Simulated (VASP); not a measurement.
Here is a VASP 6.6.1 calculation.

File INCAR:

```
SYSTEM = GaAs
  PREC = Accurate
  ENCUT = 500
  EDIFF = 1E-8
  ISMEAR = 0
  SIGMA = 0.01
  LREAL = .FALSE.
  LASPH = .TRUE.
  NELM = 120
  ALGO = Normal
  ISIF = 2
  LWAVE = .FALSE.
  LCHARG = .TRUE.
  NBANDS = 16
  IBRION = 8
  NSW = 1
  GGA_COMPAT = .FALSE.
```

File KPOINTS:

```
regular mesh
0
G
  6 6 6
  0 0 0
```

Contents of POSCAR:

```
GaAs
1.0
    0.0000000000      2.8268500000      2.8268500000
    2.8268500000      0.0000000000      2.8268500000
    2.8268500000      2.8268500000      0.0000000000
Ga As
1 1
Direct
    0.0000000000      0.0000000000      0.0000000000
    0.2500000000      0.2500000000      0.2500000000
```

Potentials or basis: VASP PAW LDA potentials, release 64 (Ga_d, As).

Command:

```console
$ cat potpaw_LDA.64/Ga_d/POTCAR potpaw_LDA.64/As/POTCAR > POTCAR
$ mpirun -np 1 vasp_std > vasp.out
```

Question: Predict the highest phonon frequency at Γ, LO-TO splitting left out.

Answer: 262 cm⁻¹.

Phonon frequencies in cm⁻¹ (negative: imaginary):
| q point | frequencies |
| --- | --- |
| (0.000, 0.000, 0.000) | 0 0 0 262 262 262 |

Caveat: the cell stands under pressure or tension, which shifts response properties.

The LDA phonon run behind this took 83 s of wall time on one MPI rank of Intel Xeon 8481C. The host was shared with other jobs, which can slow a run.
